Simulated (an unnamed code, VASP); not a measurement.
**Two plane-wave programs on In2O3**

```
In O
1.0
     2.75382    1.58992    4.75725
    -2.75382    1.58992    4.75725
     0.00000   -3.17984    4.75725
In O
4 6
Cartesian
  0.0000 0.0000 12.2489
  0.0000 0.0000 5.1131
  0.0000 0.0000 2.0228
  0.0000 0.0000 9.1587
  1.1231 -1.5899 5.9466
  -1.9384 -0.1776 5.9466
  -1.1231 1.5899 8.3252
  -0.8154 -1.7675 8.3252
  1.9384 0.1776 8.3252
  0.8154 1.7675 5.9466
```

Change from the starting cell: uniaxial_z strain -2.0%.

Alike in both runs: task single point; functional r2SCAN; k mesh 6 × 6 × 6; no spin polarisation.

```csv
,VASP,unnamed code
version,VASP 6.6.1,unnamed code
potentials or method,"VASP PAW PBE potentials, release 64 (In_d, O)","plane waves, PAW"
plane-wave cutoff (eV),520,500
occupations,"gaussian, width 0.01 eV",fixed
valence electrons in the cell,88,88
```

|  | VASP | unnamed code | unnamed code less VASP |
| --- | --- | --- | --- |
| gap on the k mesh at the Fermi level (eV) | 1.90 | 1.89 | -0.010 |
| pressure (GPa) | 4.4 | 3.2 | -1.16 |
| traceless stress, the component that is largest in VASP (GPa) | 1.29 | 1.39 | +0.107 |
| rms of the force components (eV/Å) | 0.010 | 0.000 | -0.0099 |

VASP's potentials were made for PBE, not for r2SCAN. Atom by atom the forces differ by 0.010 eV/Å (rms over components).

Run times:

- unnamed code: 11 s of wall time on 2 threads of an AMD EPYC 7R13 (Zen 3), started by `dft run input.yaml --threads 2 --pin off --max-ram 29491MiB --backend cpu --events-out ev --progress --plain --runs-dir out`.

Each time is that of a single run on a shared host, so it is rough. A run may also have computed things that aren't shown. The unnamed code was a development build. These times show the scale of the cost.
